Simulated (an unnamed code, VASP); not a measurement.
**Two plane-wave programs on WSe2**

```
W Se
1.0
     3.23838    0.00000    0.00000
    -1.61919    2.80452    0.00000
     0.00000    0.00000   13.29484
W Se
2 4
Cartesian
  1.6192 0.9348 9.9711
  0.0000 1.8697 3.3237
  0.0000 1.8697 11.6580
  1.6192 0.9348 5.0106
  0.0000 1.8697 8.2843
  1.6192 0.9348 1.6369
```

Alike in both runs: task single point; functional PBEsol; k mesh 12 × 12 × 2; occupations gaussian, width 0.02 eV; no spin polarisation.

|  | VASP | unnamed code |
| --- | --- | --- |
| version | VASP 6.6.1 | unnamed code |
| potentials or method | VASP PAW PBE potentials, release 64 (W_sv, Se) | scalar-relativistic, plane waves, PAW |
| plane-wave cutoff (eV) | 520 | 420 |
| valence electrons in the cell | 52 | 92 |

VASP gave:

```
gap on the k mesh at the Fermi level (eV)                     : 1.08
least direct gap on the mesh (eV)                             : 1.73
pressure (GPa)                                                : 2.0
traceless stress, the component that is largest in VASP (GPa) : -1.49
rms of the force components (eV/Å)                            : 0.030
```

Problem. Which values does the unnamed code return?

Solution. gap on the k mesh at the Fermi level (eV): 1.08; least direct gap on the mesh (eV): 1.74; pressure (GPa): 1.6; traceless stress, the component that is largest in VASP (GPa): -1.59; rms of the force components (eV/Å): 0.000.

VASP's potentials were made for PBE, not for PBEsol. Atom by atom the forces differ by 0.030 eV/Å (rms over components). With one functional, cell and mesh, what is left measures potentials, basis and numerics. VASP's potentials hold 52 valence electrons a cell and the unnamed code's 92, so a difference there can come from the potentials and not from the codes.

Neither program's run includes spin-orbit coupling.

Time and hardware:

- unnamed code: 65 s of wall time on 1 thread of an Intel Xeon at 2.5 GHz (Skylake/Cascade Lake), started by `dft run input.yaml --threads 1 --pin off --max-ram 2560MiB --backend cpu --events-out ev --progress --plain --runs-dir out`.

Each time is that of a single run on a shared host, so it is rough. A time includes anything else that the run computed. The unnamed code was a development build. These times show the scale of the cost.
